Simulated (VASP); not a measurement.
# W16F (a cell with a defect) in VASP: single point with PBE

Aim: the single point of W16F (a cell with a defect) with PBE.

All numbers are computed with VASP 6.6.1; they aren't measurements. Logs are shortened: lines on timing, memory, paths and dates and some standing lists are left out, and cuts for length are marked.

**1. The cell of the first run**

The cell holds a defect, 17 atoms: a = 6.368 Å, b = 6.368 Å, c = 6.368 Å, α = 90.00°, β = 90.00°, γ = 90.00°.

**2. Single point, PBE**

INCAR

```
ALGO     = Normal         # electronic algorithm
EDIFF    = 1E-6           # SCF threshold, eV
ENCUT    = 520            # plane-wave cutoff, eV
GGA      = PE             # functional
ISIF     = 2              # what is computed and relaxed
ISMEAR   = 1              # smearing method
LASPH    = T              # aspherical terms in the spheres
LCHARG   = F              # write CHGCAR
LREAL    = Auto         
LWAVE    = F              # write WAVECAR
NBANDS   = 130            # bands
NELM     = 60             # most SCF steps
PREC     = Accurate       # precision mode
SIGMA    = 0.1            # smearing width, eV
```

KPOINTS

```
k-points
0
Gamma
  3 3 3
```

POSCAR

```
W16F
1.0
    6.3684112200      0.0000000000      0.0000000000
    0.0000000000      6.3684112200      0.0000000000
    0.0000000000      0.0000000000      6.3684112200
W F
16 1
Direct
    0.0058039594     -0.0005475463     -0.0032012694
    0.2509209825      0.2445671214      0.2379434913
    0.0021713422     -0.0005472322      0.4906217410
    0.2509228668      0.2482019369      0.7441276696
    0.0020593833      0.4994515728     -0.0046870403
    0.2509181560      0.7543330407      0.2379438054
    0.0304989727      0.4994503166      0.4716458935
    0.2509214535      0.7506968119      0.7441268844
    0.4960373774     -0.0005517860     -0.0032007983
    0.7509227710      0.2483113834      0.2394283201
    0.4996707797     -0.0005497447      0.4906168732
    0.7509199445      0.2198728932      0.7630981782
    0.4997989122      0.4994514158     -0.0046978750
    0.7509230850      0.7505809275      0.2394366424
    0.4713392236      0.4994520439      0.4716430670
    0.7509254404      0.7790329218      0.7630999055
    0.7509183743      0.4994548703      0.6173736061
```

Potentials or basis: VASP PAW PBE potentials, release 64 (W_sv, F).

On the command line:

```sh
cat potpaw_PBE.64/W_sv/POTCAR potpaw_PBE.64/F/POTCAR > POTCAR
mpirun -np 1 vasp_std > vasp.out
```

OUTCAR:

```text
EDIFF = 1E-6
   ENCUT = 520
   GGA = PE
   ISIF = 2
   ISMEAR = 1
   LASPH = T
   LREAL = Auto
   NELM = 60
   PREC = Accurate

 ion  position               nearest neighbor table
   1  0.006  0.999  0.997-  16 2.61  12 2.61   2 2.69   6 2.69  10 2.74  14 2.74   4 2.75   8 2.75
                             9 3.12   3 3.14   5 3.18   5 3.18   3 3.22   9 3.25
   2  0.251  0.245  0.238-  15 2.61   7 2.61   1 2.69   9 2.69   5 2.74  13 2.74  11 2.75   3 2.75
                             6 3.12   4 3.14  10 3.18  10 3.18   4 3.22   6 3.25
   3  0.002  0.999  0.491-   2 2.75   6 2.75  16 2.75  12 2.75   4 2.76   8 2.76  10 2.76  14 2.76
                             1 3.14  11 3.17   7 3.19   7 3.19  11 3.20   1 3.22
   4  0.251  0.248  0.744-   1 2.75   9 2.75  15 2.75   7 2.75   3 2.76  11 2.76   5 2.76  13 2.76
                             2 3.14   8 3.17  12 3.19  12 3.19   8 3.20   2 3.22
   5  0.002  0.499  0.995-  14 2.74  10 2.74   6 2.74   2 2.74   8 2.76   4 2.76  16 2.81  12 2.81
                             7 3.04  13 3.17   1 3.18   1 3.18  13 3.20   7 3.34
   6  0.251  0.754  0.238-  15 2.61   7 2.61   1 2.69   9 2.69   5 2.74  13 2.74  11 2.75   3 2.75
                             2 3.12   8 3.14  14 3.18  14 3.18   8 3.22   2 3.25
   7  0.030  0.499  0.472-  17 2.01   6 2.61   2 2.61   8 2.75   4 2.75  15 2.81  14 2.81  10 2.81
                             5 3.04  12 3.13  16 3.13   3 3.19   3 3.19   5 3.34
   8  0.251  0.751  0.744-   9 2.75   1 2.75  15 2.75   7 2.75   3 2.76  11 2.76   5 2.76  13 2.76
                             6 3.14   4 3.17  16 3.19  16 3.19   4 3.20   6 3.22
   9  0.496  0.999  0.997-  16 2.61  12 2.61   6 2.69   2 2.69  10 2.74  14 2.74   8 2.75   4 2.75
                             1 3.12  11 3.14  13 3.18  13 3.18  11 3.22   1 3.25
  10  0.751  0.248  0.239-  13 2.74   5 2.74   1 2.74   9 2.74   3 2.76  11 2.76   7 2.81  15 2.81
                            12 3.04  14 3.17   2 3.18   2 3.18  14 3.20  12 3.34
  11  0.500  0.999  0.491-   2 2.75   6 2.75  12 2.75  16 2.75   4 2.76   8 2.76  10 2.76  14 2.76
                             9 3.14   3 3.17  15 3.19  15 3.19   3 3.20   9 3.22
  12  0.751  0.220  0.763-  17 2.01   1 2.61   9 2.61   3 2.75  11 2.75  16 2.81  13 2.81   5 2.81
                            10 3.04   7 3.13  15 3.13   4 3.19   4 3.19  10 3.34
  13  0.500  0.499  0.995-  14 2.74  10 2.74   2 2.74   6 2.74   8 2.76   4 2.76  12 2.81  16 2.81
                            15 3.04   5 3.17   9 3.18   9 3.18   5 3.20  15 3.34
  14  0.751  0.751  0.239-  13 2.74   5 2.74   1 2.74   9 2.74  11 2.76   3 2.76   7 2.81  15 2.81
                            16 3.04  10 3.17   6 3.18   6 3.18  10 3.20  16 3.34
  15  0.471  0.499  0.472-  17 2.01   6 2.61   2 2.61   8 2.75   4 2.75   7 2.81  14 2.81  10 2.81
                            13 3.04  12 3.13  16 3.13  11 3.19  11 3.19  13 3.34
  16  0.751  0.779  0.763-  17 2.01   1 2.61   9 2.61   3 2.75  11 2.75  12 2.81  13 2.81   5 2.81
                            14 3.04   7 3.13  15 3.13   8 3.19   8 3.19  14 3.34
  17  0.751  0.499  0.617-  16 2.01  12 2.01   7 2.01  15 2.01

  LATTYP: Found a simple cubic cell.
 ALAT       =     6.3684112200

  Lattice vectors:

 A1 = (   6.3684112200,   0.0000000000,   0.0000000000)
 A2 = (   0.0000000000,   6.3684112200,   0.0000000000)
 A3 = (   0.0000000000,   0.0000000000,   6.3684112200)

Analysis of symmetry for initial positions (statically):
=====================================================================
 Subroutine PRICEL returns:
 Original cell was already a primitive cell.

 Routine SETGRP: Setting up the symmetry group for a
 simple cubic supercell.

 Subroutine GETGRP returns: Found  2 space group operations
 (whereof  1 operations were pure point group operations)
 out of a pool of 48 trial point group operations.

The static configuration has the point symmetry C_1 .
 The point group associated with its full space group is C_2 .

Analysis of symmetry for dynamics (positions and initial velocities):
=====================================================================
 Subroutine PRICEL returns:
 Original cell was already a primitive cell.

 Routine SETGRP: Setting up the symmetry group for a
 simple cubic supercell.

 Subroutine GETGRP returns: Found  2 space group operations
 (whereof  1 operations were pure point group operations)
 out of a pool of 48 trial point group operations.

The dynamic configuration has the point symmetry C_1 .
 The point group associated with its full space group is C_2 .

 Subroutine INISYM returns: Found  2 space group operations
 (whereof  1 operations are pure point group operations),
 and found     1 'primitive' translations

----------------------------------------------------------------------------------------

                                     Primitive cell

  volume of cell :     258.2815

  direct lattice vectors                    reciprocal lattice vectors
     6.368411220  0.000000000  0.000000000     0.157025036  0.000000000  0.000000000
     0.000000000  6.368411220  0.000000000     0.000000000  0.157025036  0.000000000
     0.000000000  0.000000000  6.368411220     0.000000000  0.000000000  0.157025036

  length of vectors
     6.368411220  6.368411220  6.368411220     0.157025036  0.157025036  0.157025036

  position of ions in fractional coordinates (direct lattice)
     0.005803959  0.999452454  0.996798731
     0.250920982  0.244567121  0.237943491
     0.002171342  0.999452768  0.490621741
     0.250922867  0.248201937  0.744127670
     0.002059383  0.499451573  0.995312960
     0.250918156  0.754333041  0.237943805
[... 9 lines left out ...]
     0.750925440  0.779032922  0.763099905
     0.750918374  0.499454870  0.617373606

  ion indices of the primitive-cell ions
   primitive index   ion index
                 1           1
                 2           2
                 3           3
                 4           4
                 5           5
                 6           6
[... 9 lines left out ...]
                16          16
                17          17

----------------------------------------------------------------------------------------

 KPOINTS: k-points

Automatic generation of k-mesh.
 Grid dimensions read from file:
 generate k-points for:    3    3    3

 Generating k-lattice:

  Cartesian coordinates                     Fractional coordinates (reciprocal lattice)
     0.052341679  0.000000000  0.000000000     0.333333333  0.000000000  0.000000000
     0.000000000  0.052341679  0.000000000     0.000000000  0.333333333  0.000000000
     0.000000000  0.000000000  0.052341679     0.000000000  0.000000000  0.333333333

  Length of vectors
     0.052341679  0.052341679  0.052341679

  Shift w.r.t. Gamma in fractional coordinates (k-lattice)
     0.000000000  0.000000000  0.000000000

 Subroutine IBZKPT returns following result:
 ===========================================

 Found     10 irreducible k-points:

 Following reciprocal coordinates:
            Coordinates               Weight
  0.000000  0.000000  0.000000      1.000000
  0.333333  0.000000  0.000000      4.000000
  0.000000  0.000000  0.333333      2.000000
  0.333333  0.333333  0.000000      2.000000
  0.000000  0.333333  0.333333      4.000000
 -0.333333  0.333333  0.000000      2.000000
 -0.333333  0.000000  0.333333      4.000000
  0.333333  0.333333  0.333333      2.000000
 -0.333333  0.333333  0.333333      4.000000
 -0.333333 -0.333333  0.333333      2.000000
   k-points           NKPTS =     10   k-points in BZ     NKDIM =     10   number of bands    NBANDS=    130
   number of dos      NEDOS =    301   number of ions     NIONS =     17
   total plane-waves  NPLWV = 110592
   dimension x,y,z NGX =    48 NGY =   48 NGZ =   48
   dimension x,y,z NGXF=    96 NGYF=   96 NGZF=   96
   ions per type =              16   1
   NGX,Y,Z   is equivalent  to a cutoff of  12.53, 12.53, 12.53 a.u.
   NGXF,Y,Z  is equivalent  to a cutoff of  25.06, 25.06, 25.06 a.u.
 SYSTEM =  unknown system
   PREC   = accura    normal or accurate (medium, high low for compatibility)
   ISTART =      0    job   : 0-new  1-cont  2-samecut
   ICHARG =      2    charge: 1-file 2-atom 10-const
   ISPIN  =      1    spin polarized calculation?
   LNONCOLLINEAR =      F non collinear calculations
   LSORBIT =      F    spin-orbit coupling
   LASPH  =      T    aspherical Exc in radial PAW
   ENCUT  =  520.0 eV  38.22 Ry    6.18 a.u.  11.84 11.84 11.84*2*pi/ulx,y,z
   NELM   =     60;   NELMIN=  2; NELMDL= -5     # of ELM steps
   EDIFF  = 0.1E-05   stopping-criterion for ELM
   LREAL  =      T    real-space projection
   EDIFFG = 0.1E-04   stopping-criterion for IOM
   NSW    =      0    number of steps for IOM
   IBRION =     -1    ionic relax: 0-MD 1-quasi-New 2-CG
   NFREE  =      0    steps in history (QN), initial steepest desc. (CG)
   ISIF   =      2    stress and relaxation
   ISYM   =      2    0-nonsym 1-usesym 2-fastsym
   POTIM  = 0.5000    time-step for ionic-motion
   TEBEG  =    0.0;   TEEND  =   0.0 temperature during run
   PSTRESS=    0.0 pullay stress
   NELECT =     231.0000    total number of electrons
   NUPDOWN=      -1.0000    fix difference up-down
   EMIN   =  10.00;   EMAX   =-10.00  energy-range for DOS
   EFERMI =   0.00;   METHOD = LEGACY
   ISMEAR =     1;   SIGMA  =   0.10  broadening in eV -4-tet -1-fermi 0-gaus
   EFERMI_NEDOS =   21; number of points for ismear=-14 and -15
   IALGO  =     38    algorithm
   IMIX   =      4    mixing-type and parameters
     AMIX     =   0.40;   BMIX     =  1.00
     AMIX_MAG =   1.60;   BMIX_MAG =  1.00
  volume/ion in A,a.u.               =      15.19       102.53
  Fermi-wavevector in a.u.,A,eV,Ry     =   1.577300  2.980665 33.849612  2.487876
  Thomas-Fermi vector in A             =   2.678003
   LORBIT       =      0    0 simple, 1 ext, 2 COOP (PROOUT), +10 PAW based schemes
   GGA     = PE    functional components
   LHFCALC =     F    Hartree Fock is set to
   AEXX    =    0.0000 exact exchange contribution
   IVDW    =     0    specifies the selected vdW correction
   LEPSILON=     F    determine dielectric tensor
   LRPA    =     F    only Hartree local field effects (RPA)
 non-spin polarized calculation
 Methfessel and Paxton  Order N= 1 SIGMA  =   0.10
  energy-cutoff  :      520.00
  volume of cell :      258.28
 maximum number of plane-waves:      6979
   NGX = 23   NGY = 23   NGZ = 23

 number of electron     230.9999968 magnetization

 Free energy of the ion-electron system (eV)
  ---------------------------------------------------
  ext. energy  EPLUGINS =         0.00000000
  ---------------------------------------------------
  free energy    TOTEN  =      -205.76433008 eV

  energy without entropy =     -205.76484226  energy(sigma->0) =     -205.76450081

 E-fermi :  11.5057     XC(G=0): -13.6402

 val. band max:       11.4758369770   @ k =   0.0000   0.0000   0.0000
 cond. band min:      11.5369269183   @ k =  -0.3333   0.0000   0.3333
 fundamental gap:      0.0610899414
 Fermi energy:        11.5056902631

 k-point     1 :       0.0000    0.0000    0.0000
  band No.  band energies     occupation
      1     -62.7664      2.00000
      2     -62.7411      2.00000
      3     -62.7135      2.00000
      4     -62.7123      2.00000
      5     -62.5790      2.00000
      6     -62.5371      2.00000
[... 119 lines left out ...]
    126      13.2028     -0.00000
    127      13.3472     -0.00000

 k-point     2 :       0.3333    0.0000    0.0000
  band No.  band energies     occupation
      1     -62.7594      2.00000
      2     -62.7461      2.00000
      3     -62.7135      2.00000
      4     -62.7134      2.00000
      5     -62.5801      2.00000
      6     -62.5423      2.00000
[... 1159 lines left out ...]
    126      13.3272     -0.00000
    127      13.4002     -0.00000
 [bands above 127 left out]

------------------------ aborting loop because EDIFF is reached ----------------------------------------

  FORCE on cell =-STRESS in cart. coord.  units (eV):
  Direction    XX          YY          ZZ          XY          YZ          ZX
  --------------------------------------------------------------------------------------
  -------------------------------------------------------------------------------------
  Total       20.9461347     20.9461347     24.9390926     -0.0032236      0.0025260      0.0025290
  in kB      129.9335121    129.9335121    154.7027144     -0.0199969      0.0156694      0.0156882
  external PRESSURE =     138.1899129 kB  Pullay stress =       0.0000000 kB

 VOLUME and BASIS-vectors are now :
 -----------------------------------------------------------------------------
  energy-cutoff  :      520.00
  volume of cell :      258.28
      direct lattice vectors                 reciprocal lattice vectors
     6.368411220  0.000000000  0.000000000     0.157025036  0.000000000  0.000000000
     0.000000000  6.368411220  0.000000000     0.000000000  0.157025036  0.000000000
     0.000000000  0.000000000  6.368411220     0.000000000  0.000000000  0.157025036

 POSITION                                       TOTAL-FORCE (eV/Angst)
 -----------------------------------------------------------------------------------
      0.03696      6.36492      6.34802         0.004915     -0.000700      0.007733
      1.59797      1.55750      1.51532         0.000700     -0.004915     -0.007733
      0.01383      6.36493      3.12448        -0.000481      0.000060     -0.001313
      1.59798      1.58065      4.73891        -0.000060      0.000481      0.001313
      0.01311      3.18071      6.33856        -0.000517      0.000375     -0.006909
      1.59795      4.80390      1.51532         0.000851      0.004860     -0.008307
[... 9 lines left out ...]
      4.78220      4.96120      4.85973         0.000497      0.107021      0.050008
      4.78216      3.18073      3.93169        -0.000374      0.000374      0.000000
 -----------------------------------------------------------------------------------
    total drift:                                0.029823      0.035422      0.201589

  FREE ENERGIE OF THE ION-ELECTRON SYSTEM (eV)
  ---------------------------------------------------
  free  energy   TOTEN  =      -205.7643300796 eV

  energy  without entropy=     -205.7648422600  energy(sigma->0) =     -205.76450081
```

It took 13 min on 1 thread of Intel Xeon 8481C, shared host; peak memory 0.44 GiB.

What came out:

```yaml
Free_energy: -205.7643 eV
Pressure: 13.8 GPa
Largest_force: 0.119 eV/Å
Band_gap_on_the_k_mesh: zero (an odd number of electrons rules out a gap without spin polarisation)
```

Forces on the atoms (eV/Å):
```
W    0.005 -0.001  0.008
W    0.001 -0.005 -0.008
W    0.000  0.000 -0.001
W    0.000  0.000  0.001
W   -0.001  0.000 -0.007
W    0.001  0.005 -0.008
W    0.109 -0.001 -0.049
W    0.000  0.001  0.002
W   -0.005 -0.001  0.008
W    0.000  0.001  0.007
W   -0.001  0.000 -0.002
W    0.001 -0.109  0.049
W   -0.001  0.001 -0.005
W   -0.001  0.001  0.005
W   -0.107  0.000 -0.050
W    0.000  0.107  0.050
F    0.000  0.000  0.000
```

Stress tensor (GPa, compression positive):
```
12.99  0.00  0.00
 0.00 12.99  0.00
 0.00  0.00 15.47
```

Caveat: spin-orbit coupling is left out, which moves the levels of the heavy elements.

The gap in the log of VASP goes by the Fermi energy; the results here count the filled bands.